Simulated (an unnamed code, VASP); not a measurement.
## WS2: VASP beside the unnamed code

```
CELL_PARAMETERS angstrom
3.11670 0.00000 0.00000
-1.55835 2.69915 0.00000
0.00000 0.00000 30.83257
ATOMIC_POSITIONS crystal
W 0.33333 0.66667 0.29190
S 0.66667 0.33333 0.34319
S 0.66667 0.33333 0.24061
```

Change from the starting cell: hydrostatic strain -2.0%.

Alike in both runs: task single point; functional HSE06; k mesh 6 × 6 × 1; no spin polarisation.

|  | VASP | unnamed code |
| --- | --- | --- |
| version | VASP 6.6.1 | unnamed code |
| potentials or method | VASP PAW PBE potentials, release 64 (W_sv, S) | plane waves, PAW |
| plane-wave cutoff (eV) | 520 | 420 |
| occupations | gaussian, width 0.01 eV | fixed |
| valence electrons in the cell | 26 | 26 |

|  | VASP | unnamed code | unnamed code less VASP |
| --- | --- | --- | --- |
| gap on the k mesh at the Fermi level (eV) | 2.55 | 2.56 | +0.011 |
| rms of the force components (eV/Å) | 0.123 | 0.096 | -0.0268 |

Atom by atom the forces differ by 0.027 eV/Å (rms over components). The unnamed code's warnings: stress exchange threshold loose, stress scf threshold loose.

Spin-orbit coupling is off throughout.

Cost of the runs:

- unnamed code: 24 s of wall time on 1 NVIDIA H100 GPU, with 2 threads of an AMD EPYC 7R13 (Zen 3).

Each time is that of a single run on a shared host, so it is rough. A time includes anything else that the run computed. The unnamed code was a development build. These times show the scale of the cost.
